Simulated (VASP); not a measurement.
# Cr (Fm-3m) in VASP: single point with PBEsol

Aim: the single point of Cr with PBEsol.

Program: VASP 6.6.1. These are calculated values, not measurements. Logs are shortened: lines on timing, memory, paths and dates and some standing lists are left out, and cuts for length are marked.

### Step 1. The cell of the first run

The structure is cubic, space group Fm-3m (No. 225). Conventional cell: a = 3.578 Å, b = 3.578 Å, c = 3.578 Å, α = 90.00°, β = 90.00°, γ = 90.00°. Cr (site symmetry m-3m) has 12 Cr at 2.53 Å within 3.3 Å.

This isn't the form of Cr at room conditions, which is bcc.

### Step 2. Single point, PBEsol

INCAR reads:

```
PREC = Accurate ; ENCUT = 520
EDIFF = 1E-6 ; ISMEAR = 0
SIGMA = 0.1 ; LREAL = False
LASPH = True ; NELM = 60
ALGO = Fast ; ISIF = 2
LWAVE = False ; LCHARG = False
GGA = PS ; ISYM = 0
NBANDS = 12
```

KPOINTS reads:

```
Automatic mesh
0
Gamma
  15 15 17
```

POSCAR reads:

```
Cr
1.0
    2.5301037415      0.0000000000      0.0000000000
   -1.2650518707      2.1911341143      0.0000000000
    1.2650518707      0.7303780381      2.0658210543
Cr
1
Direct
    0.0000000000      0.0000000000      0.0000000000
```

Potentials or basis: VASP PAW PBE potentials, release 64 (Cr_pv).

Launch:

```
$ cat potpaw_PBE.64/Cr_pv/POTCAR > POTCAR
$ mpirun -np 1 vasp_std > vasp.out
```

OUTCAR:

```text
PREC = Accurate
   ENCUT = 520
   EDIFF = 1E-6
   ISMEAR = 0
   LREAL = False
   LASPH = True
   NELM = 60
   ISIF = 2
   GGA = PS
   ISYM = 0

 ion  position               nearest neighbor table
   1  0.000  0.000  0.000-

IMPORTANT INFORMATION: All symmetrisations will be switched off!
NOSYMM: (Re-)initialisation of all symmetry stuff for point group C_1.

----------------------------------------------------------------------------------------

                                     Primitive cell

  volume of cell :      11.4525

  direct lattice vectors                    reciprocal lattice vectors
     2.530103742  0.000000000  0.000000000     0.395240710  0.228192331 -0.322712689
    -1.265051871  2.191134114  0.000000000     0.000000000  0.456384661 -0.161356344
     1.265051871  0.730378038  2.065821054     0.000000000  0.000000000  0.484069033

  length of vectors
     2.530103742  2.530103741  2.530103741     0.558954773  0.484069033  0.484069033

  position of ions in fractional coordinates (direct lattice)
     0.000000000  0.000000000  0.000000000

  ion indices of the primitive-cell ions
   primitive index   ion index
                 1           1

----------------------------------------------------------------------------------------

 KPOINTS: Automatic mesh

Automatic generation of k-mesh.
 Grid dimensions read from file:
 generate k-points for:   15   15   17

 Generating k-lattice:

  Cartesian coordinates                     Fractional coordinates (reciprocal lattice)
     0.026349381  0.015212822 -0.021514179     0.066666667  0.000000000  0.000000000
     0.000000000  0.030425644 -0.010757090     0.000000000  0.066666667 -0.000000000
     0.000000000  0.000000000  0.028474649     0.000000000  0.000000000  0.058823529

  Length of vectors
     0.037263652  0.032271269  0.028474649

  Shift w.r.t. Gamma in fractional coordinates (k-lattice)
     0.000000000  0.000000000  0.000000000

 -----------------------------------------------------------------------------
|                                                                             |
|           W    W    AA    RRRRR   N    N  II  N    N   GGGG   !!!           |
|           W    W   A  A   R    R  NN   N  II  NN   N  G    G  !!!           |
|           W    W  A    A  R    R  N N  N  II  N N  N  G       !!!           |
|           W WW W  AAAAAA  RRRRR   N  N N  II  N  N N  G  GGG   !            |
|           WW  WW  A    A  R   R   N   NN  II  N   NN  G    G                |
|           W    W  A    A  R    R  N    N  II  N    N   GGGG   !!!           |
|                                                                             |
|     Your reciprocal lattice and k-lattice belong to different lattice       |
|     classes:                                                                |
|                                                                             |
|        The reciprocal lattice is body-centered cubic,                       |
|        whereas your k-lattice is base-centered monoclinic.                  |
|                                                                             |
|     Results are often still useful ...                                      |
|                                                                             |
 -----------------------------------------------------------------------------

 WARNING: IBZKPT: internal override: KBLOWUP is changed to .FALSE.
      ... skipping the blow-up phase ...

 Subroutine IBZKPT returns following result:
 ===========================================

 Found   1913 irreducible k-points:

 Following reciprocal coordinates:
            Coordinates               Weight
  0.000000  0.000000  0.000000      1.000000
  0.066667  0.000000  0.000000      2.000000
  0.133333 -0.000000  0.000000      2.000000
  0.200000 -0.000000 -0.000000      2.000000
  0.266667 -0.000000  0.000000      2.000000
  0.333333  0.000000  0.000000      2.000000
[... 16 lines left out ...]
 -0.066667  0.066667 -0.000000      2.000000
  0.000000  0.133333  0.000000      2.000000
 [... further k-points ...]
   k-points           NKPTS =   1913   k-points in BZ     NKDIM =   1913   number of bands    NBANDS=     12
   number of dos      NEDOS =    301   number of ions     NIONS =      1
   total plane-waves  NPLWV =   8000
   dimension x,y,z NGX =    20 NGY =   20 NGZ =   20
   dimension x,y,z NGXF=    40 NGYF=   40 NGZF=   40
   ions per type =               1
   NGX,Y,Z   is equivalent  to a cutoff of  13.14, 13.14, 13.14 a.u.
   NGXF,Y,Z  is equivalent  to a cutoff of  26.28, 26.28, 26.28 a.u.
 SYSTEM =  unknown system
   PREC   = accura    normal or accurate (medium, high low for compatibility)
   ISTART =      0    job   : 0-new  1-cont  2-samecut
   ICHARG =      2    charge: 1-file 2-atom 10-const
   ISPIN  =      1    spin polarized calculation?
   LNONCOLLINEAR =      F non collinear calculations
   LSORBIT =      F    spin-orbit coupling
   LASPH  =      T    aspherical Exc in radial PAW
   ENCUT  =  520.0 eV  38.22 Ry    6.18 a.u.   4.70  4.70  4.70*2*pi/ulx,y,z
   NELM   =     60;   NELMIN=  2; NELMDL= -5     # of ELM steps
   EDIFF  = 0.1E-05   stopping-criterion for ELM
   LREAL  =      F    real-space projection
   EDIFFG = 0.1E-04   stopping-criterion for IOM
   NSW    =      0    number of steps for IOM
   IBRION =     -1    ionic relax: 0-MD 1-quasi-New 2-CG
   NFREE  =      0    steps in history (QN), initial steepest desc. (CG)
   ISIF   =      2    stress and relaxation
   ISYM   =      0    0-nonsym 1-usesym 2-fastsym
   POTIM  = 0.5000    time-step for ionic-motion
   TEBEG  =    0.0;   TEEND  =   0.0 temperature during run
   PSTRESS=    0.0 pullay stress
   NELECT =      12.0000    total number of electrons
   NUPDOWN=      -1.0000    fix difference up-down
   EMIN   =  10.00;   EMAX   =-10.00  energy-range for DOS
   EFERMI =   0.00;   METHOD = LEGACY
   ISMEAR =     0;   SIGMA  =   0.10  broadening in eV -4-tet -1-fermi 0-gaus
   EFERMI_NEDOS =   21; number of points for ismear=-14 and -15
   IALGO  =     68    algorithm
   IMIX   =      4    mixing-type and parameters
     AMIX     =   0.40;   BMIX     =  1.00
     AMIX_MAG =   1.60;   BMIX_MAG =  1.00
  volume/ion in A,a.u.               =      11.45        77.29
  Fermi-wavevector in a.u.,A,eV,Ry     =   1.662782  3.142202 37.617975  2.764843
  Thomas-Fermi vector in A             =   2.749613
   LORBIT       =      0    0 simple, 1 ext, 2 COOP (PROOUT), +10 PAW based schemes
   GGA     = PS    functional components
   LHFCALC =     F    Hartree Fock is set to
   AEXX    =    0.0000 exact exchange contribution
   IVDW    =     0    specifies the selected vdW correction
   LEPSILON=     F    determine dielectric tensor
   LRPA    =     F    only Hartree local field effects (RPA)
 non-spin polarized calculation
 RMM-DIIS sequential band-by-band and
 Gauss-broadening in eV      SIGMA  =   0.10
  energy-cutoff  :      520.00
  volume of cell :       11.45
 maximum number of plane-waves:       331
   NGX =  9   NGY =  9   NGZ =  9

 number of electron      12.0000005 magnetization

 Free energy of the ion-electron system (eV)
  ---------------------------------------------------
  ext. energy  EPLUGINS =         0.00000000
  ---------------------------------------------------
  free energy    TOTEN  =        -9.83724360 eV

  energy without entropy =       -9.82847918  energy(sigma->0) =       -9.83286139

 E-fermi :  10.6820     XC(G=0): -13.8691

 val. band max:       10.6808729278   @ k =   0.1333   0.2667   0.4706
 cond. band min:      10.6833533545   @ k =   0.2000  -0.2667   0.1765
 fundamental gap:      0.0024804266
 Fermi energy:        10.6820259548

 k-point     1 :       0.0000    0.0000    0.0000
  band No.  band energies     occupation
      1     -31.4633      2.00000
      2     -31.4627      2.00000
      3     -31.4621      2.00000
      4       3.0381      2.00000
      5      10.2358      2.00000
      6      10.2360      2.00000
      7      10.2366      2.00000
      8      12.0680      0.00000
      9      12.0685      0.00000
     10      18.2377      0.00000
     11      30.7254      0.00000
     12      36.5189      0.00000

 k-point     2 :       0.0667    0.0000    0.0000
  band No.  band energies     occupation
      1     -31.5056      2.00000
      2     -31.4774      2.00000
      3     -31.4769      2.00000
      4       3.2865      2.00000
      5      10.0774      2.00000
      6      10.3420      2.00000
      7      10.3423      2.00000
      8      11.9167      0.00000
      9      12.1186      0.00000
     10      18.2376      0.00000
     11      30.8607      0.00000
     12      35.3170      0.00000

 k-point     3 :       0.1333   -0.0000    0.0000
  band No.  band energies     occupation
      1     -31.6235      2.00000
      2     -31.5189      2.00000
      3     -31.5184      2.00000
      4       3.9950      2.00000
      5       9.6468      2.00000
      6      10.6557      1.29056
      7      10.6560      1.28770
      8      11.5123      0.00000
      9      12.2619      0.00000
     10      18.2376      0.00000
     11      31.2050      0.00000
     12      33.4460      0.00000
[... 286 lines left out ...]
 k-point    23 :      -0.0667    0.0667   -0.0000
  band No.  band energies     occupation
      1     -31.5061      2.00000
      2     -31.4685      2.00000
      3     -31.4675      2.00000
      4       3.2248      2.00000
      5      10.1453      2.00000
      6      10.2989      2.00000
      7      10.2992      2.00000
      8      12.0323      0.00000
      9      12.0328      0.00000
     10      18.2376      0.00000
     11      30.8085      0.00000
     12      35.0317      0.00000

 k-point    24 :       0.0000    0.1333    0.0000
  band No.  band energies     occupation
      1     -31.6273      2.00000
      2     -31.4836      2.00000
      3     -31.4826      2.00000
      4       3.7622      2.00000
      5       9.9135      2.00000
      6      10.4486      1.99904
      7      10.4489      1.99902
      8      11.9693      0.00000
      9      11.9699      0.00000
     10      18.2375      0.00000
     11      30.6596      0.00000
     12      32.8220      0.00000

 [... further k-points ...]
[... 5 lines left out ...]
  --------------------------------------------------------------------------------------
  -------------------------------------------------------------------------------------
  Total       -0.0418141     -0.0396487     -0.0311540     -0.0018736      0.0015588      0.0026989
  in kB       -5.8496909     -5.5467687     -4.3583796     -0.2621179      0.2180670      0.3775683
  external PRESSURE =      -5.2516131 kB  Pullay stress =       0.0000000 kB

 VOLUME and BASIS-vectors are now :
 -----------------------------------------------------------------------------
  energy-cutoff  :      520.00
  volume of cell :       11.45
      direct lattice vectors                 reciprocal lattice vectors
     2.530103742  0.000000000  0.000000000     0.395240710  0.228192331 -0.322712689
    -1.265051871  2.191134114  0.000000000     0.000000000  0.456384661 -0.161356344
     1.265051871  0.730378038  2.065821054     0.000000000  0.000000000  0.484069033

 POSITION                                       TOTAL-FORCE (eV/Angst)
 -----------------------------------------------------------------------------------
      0.00000      0.00000      0.00000         0.000000     -0.000001      0.000000
 -----------------------------------------------------------------------------------
    total drift:                                0.000000     -0.000001      0.000000

  FREE ENERGIE OF THE ION-ELECTRON SYSTEM (eV)
  ---------------------------------------------------
  free  energy   TOTEN  =        -9.8372436014 eV

  energy  without entropy=       -9.8284791778  energy(sigma->0) =       -9.83286139
```

Run time: 2.5 min. Hardware: 1 thread of Intel Xeon Platinum 8488C (Sapphire Rapids), shared host; peak memory 0.36 GiB.

Results:

- Free energy: -9.8372 eV
- Pressure: -0.5 GPa
- Band gap on the k mesh: zero (bands 6 and 7 overlap by 3.06 eV)

Levels at points of the mesh, in eV from the Fermi level:
```tsv
k point	band 2	band 3	band 4	band 5	band 6	band 7	band 8	band 9	band 10	band 11
(0.00, 0.00, 0.00)	-42.14	-42.14	-7.64	-0.45	-0.45	-0.45	1.39	1.39	7.56	20.04
```

Caveat: the PAW data sets were made with another functional, which shifts forces and pressure a little; the run has no spin polarisation.
